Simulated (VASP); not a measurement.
# Si (Fd-3m) in VASP: single point with r2SCAN

Aim: the single point of Si with r2SCAN.

All numbers are computed with VASP 6.6.1; they aren't measurements. Logs are shortened: lines on timing, memory, paths and dates and some standing lists are left out, and cuts for length are marked.

## (1) The cell of the first run

The structure is cubic, space group Fd-3m (No. 227). The conventional cell has a = 5.444 Å, b = 5.444 Å, c = 5.444 Å, α = 90.00°, β = 90.00°, γ = 90.00°. Within 3.1 Å of Si (site symmetry -43m) lie 4 Si at 2.36 Å.

## (2) Single point, r2SCAN

File POSCAR:

```
Si
1.0
    0.0000000000      2.7219898880      2.7219898880
    2.7219898880      0.0000000000      2.7219898880
    2.7219898880      2.7219898880      0.0000000000
Si
2
Direct
    0.0000000000      0.0000000000      0.0000000000
    0.2500000000      0.2500000000      0.2500000000
```

File INCAR.step1:

```
SYSTEM = Si
PREC = Accurate ; ENCUT = 550
ISMEAR = 0 ; SIGMA = 0.02
LREAL = .FALSE. ; LASPH = .TRUE.
NELM = 120 ; NBANDS = 11
GGA = PE ; ALGO = Normal
EDIFF = 1E-5 ; LWAVE = .TRUE.
LCHARG = .FALSE. ; GGA_COMPAT = .FALSE.
```

File INCAR.step2:

```
SYSTEM = Si
PREC = Accurate ; ENCUT = 550
EDIFF = 1E-6 ; ISMEAR = 0
SIGMA = 0.02 ; LREAL = .FALSE.
LASPH = .TRUE. ; NELM = 120
ALGO = Normal ; ISIF = 2
LWAVE = .FALSE. ; LCHARG = .FALSE.
METAGGA = R2SCAN ; LMIXTAU = .TRUE.
NBANDS = 11 ; ISTART = 1
GGA_COMPAT = .FALSE.
```

File KPOINTS:

```
Automatic mesh
0
G
  8 8 8
  0 0 0
```

Potentials or basis: VASP PAW PBE potentials, release 64 (Si).

Launch:

```sh
> cat potpaw_PBE.64/Si/POTCAR > POTCAR
> cp INCAR.step1 INCAR
> mpirun -np 1 vasp_std > vasp.out
> cp INCAR.step2 INCAR
> mpirun -np 1 vasp_std > vasp.out
```

OUTCAR:

```text
SYSTEM = Si
   PREC = Accurate
   ENCUT = 550
   EDIFF = 1E-6
   ISMEAR = 0
   LREAL = .FALSE.
   LASPH = .TRUE.
   NELM = 120
   ISIF = 2
   METAGGA = R2SCAN
   ISTART = 1

 ion  position               nearest neighbor table
   1  0.000  0.000  0.000-   2 2.36   2 2.36   2 2.36   2 2.36
   2  0.250  0.250  0.250-   1 2.36   1 2.36   1 2.36   1 2.36

  LATTYP: Found a face centered cubic cell.
 ALAT       =     5.4439797760

  Lattice vectors:

 A1 = (   0.0000000000,   2.7219898880,   2.7219898880)
 A2 = (   2.7219898880,   0.0000000000,   2.7219898880)
 A3 = (   2.7219898880,   2.7219898880,   0.0000000000)

Analysis of symmetry for initial positions (statically):
=====================================================================
 Subroutine PRICEL returns:
 Original cell was already a primitive cell.

 Routine SETGRP: Setting up the symmetry group for a
 face centered cubic supercell.

 Subroutine GETGRP returns: Found 48 space group operations
 (whereof 24 operations were pure point group operations)
 out of a pool of 48 trial point group operations.

The static configuration has the point symmetry T_d .
 The point group associated with its full space group is O_h .

Analysis of symmetry for dynamics (positions and initial velocities):
=====================================================================
 Subroutine PRICEL returns:
 Original cell was already a primitive cell.

 Routine SETGRP: Setting up the symmetry group for a
 face centered cubic supercell.

 Subroutine GETGRP returns: Found 48 space group operations
 (whereof 24 operations were pure point group operations)
 out of a pool of 48 trial point group operations.

The dynamic configuration has the point symmetry T_d .
 The point group associated with its full space group is O_h .

 Subroutine INISYM returns: Found 48 space group operations
 (whereof 24 operations are pure point group operations),
 and found     1 'primitive' translations

----------------------------------------------------------------------------------------

                                     Primitive cell

  volume of cell :      40.3357

  direct lattice vectors                    reciprocal lattice vectors
     0.000000000  2.721989888  2.721989888    -0.183689147  0.183689147  0.183689147
     2.721989888  0.000000000  2.721989888     0.183689147 -0.183689147  0.183689147
     2.721989888  2.721989888  0.000000000     0.183689147  0.183689147 -0.183689147

  length of vectors
     3.849475016  3.849475016  3.849475016     0.318158935  0.318158935  0.318158935
[... 90 lines left out ...]
   TEBEG  =    0.0;   TEEND  =   0.0 temperature during run
   PSTRESS=    0.0 pullay stress
   NELECT =       8.0000    total number of electrons
   NUPDOWN=      -1.0000    fix difference up-down
   EMIN   =  10.00;   EMAX   =-10.00  energy-range for DOS
   EFERMI =   0.00;   METHOD = LEGACY
   ISMEAR =     0;   SIGMA  =   0.02  broadening in eV -4-tet -1-fermi 0-gaus
   EFERMI_NEDOS =   21; number of points for ismear=-14 and -15
   IALGO  =     38    algorithm
   IMIX   =      4    mixing-type and parameters
     AMIX     =   0.40;   BMIX     =  1.00
     AMIX_MAG =   1.60;   BMIX_MAG =  1.00
  volume/ion in A,a.u.               =      20.17       136.10
  Fermi-wavevector in a.u.,A,eV,Ry     =   0.954718  1.804155 12.401519  0.911486
  Thomas-Fermi vector in A             =   2.083490
   LORBIT       =      0    0 simple, 1 ext, 2 COOP (PROOUT), +10 PAW based schemes
   METAGGA = R2SCAN    functional components
   LHFCALC =     F    Hartree Fock is set to
   AEXX    =    0.0000 exact exchange contribution
   IVDW    =     0    specifies the selected vdW correction
   LEPSILON=     F    determine dielectric tensor
   LRPA    =     F    only Hartree local field effects (RPA)
 non-spin polarized calculation
 Gauss-broadening in eV      SIGMA  =   0.02
  energy-cutoff  :      550.00
  volume of cell :       40.34
 maximum number of plane-waves:      1243
 NGX is ok and might be reduce to    30

 number of electron       8.0000001 magnetization

 Free energy of the ion-electron system (eV)
  ---------------------------------------------------
  ext. energy  EPLUGINS =         0.00000000
  ---------------------------------------------------
  free energy    TOTEN  =       -17.54696484 eV

  energy without entropy =      -17.54696484  energy(sigma->0) =      -17.54696484

 E-fermi :   5.8213     XC(G=0):  -9.8252

 val. band max:        5.6645503662   @ k =   0.0000   0.0000   0.0000
 cond. band min:       6.4900277792   @ k =   0.3750   0.3750   0.0000
 fundamental gap:      0.8254774131
 Fermi energy:         5.8212966590

 k-point     1 :       0.0000    0.0000    0.0000
  band No.  band energies     occupation
      1      -6.8096      2.00000
      2       5.6645      2.00000
      3       5.6645      2.00000
      4       5.6646      2.00000
      5       8.4194      0.00000
      6       8.4194      0.00000
      7       8.4194      0.00000
      8       9.5636      0.00000
      9      13.7871      0.00000
     10      13.7871      0.00000
     11      14.3331      0.00000
[... 309 lines left out ...]
 k-point    24 :      -0.3750    0.2500    0.1250
  band No.  band energies     occupation
      1      -3.8104      2.00000
      2      -1.3818      2.00000
      3       2.0971      2.00000
      4       3.4110      2.00000
      5       9.0419      0.00000
      6       9.0765      0.00000
      7      11.9829      0.00000
      8      13.2548      0.00000
      9      13.5738      0.00000
     10      16.8948      0.00000
     11      18.0927      0.00000

 [... further k-points ...]

------------------------ aborting loop because EDIFF is reached ----------------------------------------

  FORCE on cell =-STRESS in cart. coord.  units (eV):
  Direction    XX          YY          ZZ          XY          YZ          ZX
  --------------------------------------------------------------------------------------
  -------------------------------------------------------------------------------------
  Total       -0.0546593     -0.0546593     -0.0546593      0.0000000      0.0000000     -0.0000000
  in kB       -2.1711281     -2.1711281     -2.1711281      0.0000000      0.0000000     -0.0000000
  external PRESSURE =      -2.1711281 kB  Pullay stress =       0.0000000 kB

 VOLUME and BASIS-vectors are now :
 -----------------------------------------------------------------------------
  energy-cutoff  :      550.00
  volume of cell :       40.34
      direct lattice vectors                 reciprocal lattice vectors
     0.000000000  2.721989888  2.721989888    -0.183689147  0.183689147  0.183689147
     2.721989888  0.000000000  2.721989888     0.183689147 -0.183689147  0.183689147
     2.721989888  2.721989888  0.000000000     0.183689147  0.183689147 -0.183689147

 POSITION                                       TOTAL-FORCE (eV/Angst)
 -----------------------------------------------------------------------------------
      0.00000      0.00000      0.00000        -0.000000     -0.000000     -0.000000
      1.36099      1.36099      1.36099         0.000000      0.000000      0.000000
 -----------------------------------------------------------------------------------
    total drift:                               -0.000000     -0.000000     -0.000000

  FREE ENERGIE OF THE ION-ELECTRON SYSTEM (eV)
  ---------------------------------------------------
  free  energy   TOTEN  =       -17.5469648423 eV

  energy  without entropy=      -17.5469648423  energy(sigma->0) =      -17.54696484
```

OUTCAR.step1:

```text
SYSTEM = Si
   PREC = Accurate
   ENCUT = 550
   ISMEAR = 0
   LREAL = .FALSE.
   LASPH = .TRUE.
[... 560 lines left out ...]
      0.00000      0.00000      0.00000        -0.000000     -0.000000     -0.000000
      1.36099      1.36099      1.36099         0.000000      0.000000      0.000000
 -----------------------------------------------------------------------------------
    total drift:                               -0.000000     -0.000000     -0.000000

  FREE ENERGIE OF THE ION-ELECTRON SYSTEM (eV)
  ---------------------------------------------------
  free  energy   TOTEN  =       -10.8439580041 eV

  energy  without entropy=      -10.8439580041  energy(sigma->0) =      -10.84395800
```

OSZICAR.step1:

```text
N       E                     dE             d eps       ncg     rms          rms(c)
DAV:   1     0.784552738043E+01    0.78455E+01   -0.32783E+03   638   0.586E+02
DAV:   2    -0.103479499354E+02   -0.18193E+02   -0.17449E+02   830   0.857E+01
DAV:   3    -0.110151974695E+02   -0.66725E+00   -0.66567E+00   821   0.134E+01
DAV:   4    -0.110205056033E+02   -0.53081E-02   -0.53076E-02   739   0.149E+00
DAV:   5    -0.110205598952E+02   -0.54292E-04   -0.54291E-04   823   0.144E-01    0.484E+00
DAV:   6    -0.108984672962E+02    0.12209E+00   -0.69415E-02   710   0.108E+00    0.295E+00
DAV:   7    -0.108424491092E+02    0.56018E-01   -0.13425E-01   719   0.162E+00    0.178E-01
DAV:   8    -0.108437234416E+02   -0.12743E-02   -0.59014E-03   734   0.415E-01    0.803E-02
DAV:   9    -0.108439326440E+02   -0.20920E-03   -0.20084E-04   783   0.866E-02    0.590E-02
DAV:  10    -0.108439573882E+02   -0.24744E-04   -0.21149E-05   750   0.267E-02    0.540E-03
DAV:  11    -0.108439580041E+02   -0.61594E-06   -0.20052E-06   467   0.749E-03
   1 F= -.10843958E+02 E0= -.10843958E+02  d E =-.534508E-21
```

Wall time 49 s (1 thread of Intel Xeon (Emerald Rapids), shared host); peak memory 0.16 GiB.

What came out:

```yaml
Free_energy: -17.5470 eV
Pressure: -0.2 GPa
Band_gap_on_the_k_mesh: 0.83 eV (least direct gap 2.75 eV)
```

Levels at points of the mesh, in eV from the valence-band top:
| k point | band 1 | band 2 | band 3 | band 4 | band 5 | band 6 | band 7 | band 8 | band 9 |
| --- | --- | --- | --- | --- | --- | --- | --- | --- | --- |
| (0.00, 0.00, 0.00) | -12.47 | 0.00 | 0.00 | 0.00 | 2.75 | 2.75 | 2.75 | 3.90 | 8.12 |
| (0.50, 0.00, 0.00) | -10.04 | -7.23 | -1.27 | -1.27 | 1.86 | 3.59 | 3.59 | 8.33 | 11.14 |
| (0.50, 0.50, 0.00) | -8.13 | -8.13 | -2.99 | -2.99 | 0.93 | 0.93 | 10.82 | 10.82 | 11.60 |

Caveat: the PAW data sets were made with another functional, which shifts forces and pressure a little. A k mesh can miss the band edges.
